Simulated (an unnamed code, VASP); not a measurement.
One calculation of K, two programs

INCAR

```
PREC = Accurate
ENCUT = 520
EDIFF = 1E-6
ISMEAR = -1
SIGMA = 0.1
LREAL = F
LASPH = T
NELM = 60
ALGO = Normal
ISIF = 2
LWAVE = F
LCHARG = T
GGA = PE
LELF = T
LVHAR = T
NBANDS = 16
```

The input KPOINTS:

```
regular mesh
0
Gamma
  8 8 8
```

The input POSCAR:

```
K
1.0
    0.0000000000      3.8643629070      3.8643629070
    3.8643629070      0.0000000000      3.8643629070
    3.8643629070      3.8643629070      0.0000000000
K
2
Direct
   -0.1250000000     -0.1250000000     -0.1250000000
    0.1250000000      0.1250000000      0.1250000000
```

Input for the unnamed code:

```yaml
crystal:
  lattice:
    - [0.0, 3.864362907, 3.864362907]
    - [3.864362907, 0.0, 3.864362907]
    - [3.864362907, 3.864362907, 0.0]
  atoms:
    - { symbol: K, position: [-0.125, -0.125, -0.125] }
    - { symbol: K, position: [0.125, 0.125, 0.125] }
kpoints:
  mp_grid: { grid: [8, 8, 8] }
scf:
  occupations: { method: fermi_dirac, width: 0.1 }
hamiltonian:
  xc: pbe
  pseudopotentials: { kind: all_electron, datasets: crystal }
output:
  forces: true
  stress: true
  eigenvalues: true
```

Change from the starting cell: volume scaled by 0.52, crystal datasets.

Alike in both runs: task single point; functional PBE; k mesh 8 × 8 × 8; occupations fermi-dirac, width 0.1 eV; no spin polarisation.

|  | VASP | unnamed code |
| --- | --- | --- |
| version | VASP 6.6.1 | unnamed code |
| potentials or method | VASP PAW PBE potentials, release 64 (K_sv), cutoff 520 eV | all-electron PAW with datasets made for the crystal, scalar-relativistic |

```tsv
	VASP	unnamed code	unnamed code less VASP
pressure (GPa)	2.3	2.3	+0.01
```

The unnamed code ran all-electron here, and VASP with PAW potentials.

Run times:

|  | unnamed code | VASP |
| --- | --- | --- |
| wall time | 5.5 s | not given |
| run on | 1 thread | 1 core |
| processor | Arm Neoverse V1 | AMD EPYC 9R45 (Zen 5) |
| launch command | `dft run input.yaml --threads 1 --pin off --max-ram 2048MiB --backend cpu --events-out ev --progress --plain --runs-dir out` | `mpirun -np 1 vasp_std > vasp.out` |

Each run was timed once on a host shared with other jobs, which can slow it. A time includes anything else that the run computed. The unnamed code was a development build. These times show the scale of the cost.
